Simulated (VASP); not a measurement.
Fe: single point with PBE

Fe:

```
Fe
1.0
     2.43416    0.00000    0.00000
    -1.21708    2.10804    0.00000
     0.00000    0.00000    3.84193
Fe
2
Direct
  0.66667 0.33333 0.75000
  0.33333 0.66667 0.25000
```

This isn't the form of Fe at room conditions, which is bcc.

- Program: VASP 6.6.1
- Task: single point
- Functional: PBE
- Potentials or basis: VASP PAW PBE potentials, release 64 (Fe_sv)
- Cutoff: 690 eV
- k mesh: 12 × 12 × 7
- Occupations: gaussian, width 0.021 eV
- Spin: collinear spin, ferromagnetic start
- Starting moments: [3.0, 3.0] μB

* Pressure: 8.5 GPa
* Band gap on the k mesh: zero (filled and empty bands overlap)
* Net moment: 0.00 μB per cell
* Valence electrons inside the program's atomic spheres: Fe 13.83

Stress tensor (GPa, compression positive):
```
 7.78  0.00  0.00
 0.00  7.78  0.00
 0.00  0.00 10.05
```

Levels at points of the mesh, in eV from the Fermi level:
Spin up:
```tsv
k point	band 12	band 13	band 14	band 15	band 16	band 17	band 18	band 19	band 20	band 21
(0.00, 0.00, 0.00)	-1.78	-1.63	-1.28	-1.28	-0.93	-0.93	0.41	0.72	0.72	9.08
(0.50, 0.00, 0.00)	-2.24	-2.11	-1.64	-1.15	0.83	1.07	1.12	2.74	4.94	11.47
```
Spin down:
| k point | band 13 | band 14 | band 15 | band 16 | band 17 | band 18 | band 19 | band 20 |
| --- | --- | --- | --- | --- | --- | --- | --- | --- |
| (0.00, 0.00, 0.00) | -1.63 | -1.28 | -1.28 | -0.93 | -0.93 | 0.41 | 0.72 | 0.72 |
| (0.50, 0.00, 0.00) | -2.10 | -1.64 | -1.15 | 0.83 | 1.07 | 1.12 | 2.74 | 4.94 |

It took 3.2 min on 1 thread of Intel(R) Xeon(R) Platinum 8259CL CPU @ 2.50GHz (Skylake/Cascade Lake) (shared host), peak memory 0.22 GiB.

Caveat: the cell stands under pressure; the moments typed at the start vanished in this run.
